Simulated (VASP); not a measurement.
Crystal: In2SbN.

```xyz
4
Lattice="3.6817 0.0000 0.0000 0.0000 3.6817 0.0000 0.0000 0.0000 7.1734" Properties=species:S:1:pos:R:3 pbc="T T T"
In    0.0000    1.8408    2.3543
In    1.8408    0.0000    4.8191
Sb    0.0000    0.0000    0.0000
N     1.8408    1.8408    3.5867
```

The cell was generated, and may not be a known phase.

* Program: VASP 6.6.1
* Task: relaxation of cell and atoms
* Functional: PBE
* Potentials or basis: VASP PAW PBE potentials, release 64 (In_d, Sb, N)
* Cutoff: 600 eV
* k mesh: 6 × 6 × 4
* Occupations: gaussian, width 0.1 eV
* Spin: no spin polarisation

At the start: pressure 0.8 GPa; volume 24.31 Å³/atom.

**Question.** Where does the relaxation end?

**Answer.** Over 12 steps the energy falls by 33.5 meV/atom and the volume is 24.72 Å³/atom (+1.7 %); space group P-4m2 (No. 115, to 0.1 Å) before and after.

Step by step:
```csv
step,energy change (eV),largest force (eV/Å),pressure (GPa),volume (Å³)
1,0.0000,0.1852,0.81,97.23
2,-0.0364,0.1252,-0.28,98.96
3,-0.0710,0.1517,-2.29,102.73
4,-0.0832,0.2010,-2.22,102.64
5,-0.0975,0.3079,-2.05,102.44
6,-0.0928,0.4476,-1.62,101.92
7,-0.1003,0.3881,-1.89,102.25
8,-0.1157,0.3301,-1.26,101.07
9,-0.1301,0.2005,0.16,98.62
10,-0.1302,0.1898,0.28,98.43
11,-0.1317,0.1466,0.21,98.54
12,-0.1340,0.0193,0.03,98.89
```

Final structure:
```xyz
4
Lattice="3.8582 0.0000 0.0000 0.0000 3.8582 0.0000 0.0000 0.0000 6.6435" Properties=species:S:1:pos:R:3 pbc="T T T"
In    0.0000    1.9291    2.1755
In    1.9291    0.0000    4.4679
Sb    0.0000    3.8582    0.0000
N     1.9291    1.9291    3.3217
```

The PBE cell relaxation behind this (4 atoms in its input) took 12 min of wall time on one MPI rank of Intel Xeon Platinum 8259CL (Skylake/Cascade Lake). The command was `mpirun -np 1 vasp_std > vasp.out`. The host was shared, so the time is rough.
